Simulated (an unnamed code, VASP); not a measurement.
**AlN: VASP beside the unnamed code**

```
CELL_PARAMETERS angstrom
-1.63784 2.83682 0.00000
0.00000 0.00000 4.10063
4.91352 2.83682 0.00000
ATOMIC_POSITIONS crystal
Al 0.47093 0.75000 0.28316
Al 0.00000 0.75000 0.66667
Al 0.00000 0.25000 0.33333
Al 0.50000 0.25000 0.83333
N 0.50000 0.25000 0.16667
N 0.00000 0.25000 0.66667
N 0.00000 0.75000 0.33333
N 0.50000 0.75000 0.83333
```

Alike in both runs: task single point; functional LDA; k mesh 8 × 6 × 4; occupations gaussian, width 0.05 eV; no spin polarisation.

```csv
,VASP,unnamed code
version,VASP 6.6.1,unnamed code
potentials or method,"VASP PAW LDA potentials, release 64 (Al, N), cutoff 520 eV","scalar-relativistic, plane waves, PAW"
valence electrons in the cell,32,32
```

The unnamed code gave:

```
gap on the k mesh at the Fermi level (eV)                     : 2.27
least direct gap on the mesh (eV)                             : 2.30
pressure (GPa)                                                : 11.4
traceless stress, the component that is largest in VASP (GPa) : -18.85
rms of the force components (eV/Å)                            : 2.508
```

Task: Estimate VASP's values.

Result: gap on the k mesh at the Fermi level (eV): 2.25; least direct gap on the mesh (eV): 2.30; pressure (GPa): 12.4; traceless stress, the component that is largest in VASP (GPa): -19.44; rms of the force components (eV/Å): 2.543.

LDA's correlation is that of Perdew and Zunger in VASP and of Perdew and Wang (1992) in the unnamed code. Atom by atom the forces differ by 0.042 eV/Å (rms over components).

Cost of the runs:

- unnamed code: 11 s of wall time on 2 threads of an Arm Neoverse N1, started by `dft run input.yaml --threads 2 --pin off --max-ram 4096MiB --backend cpu --events-out ev --progress --plain --runs-dir out`.

Each time is that of a single run on a host shared with other jobs, which can slow it. A run may also have computed things that aren't shown. The unnamed code was a development build.
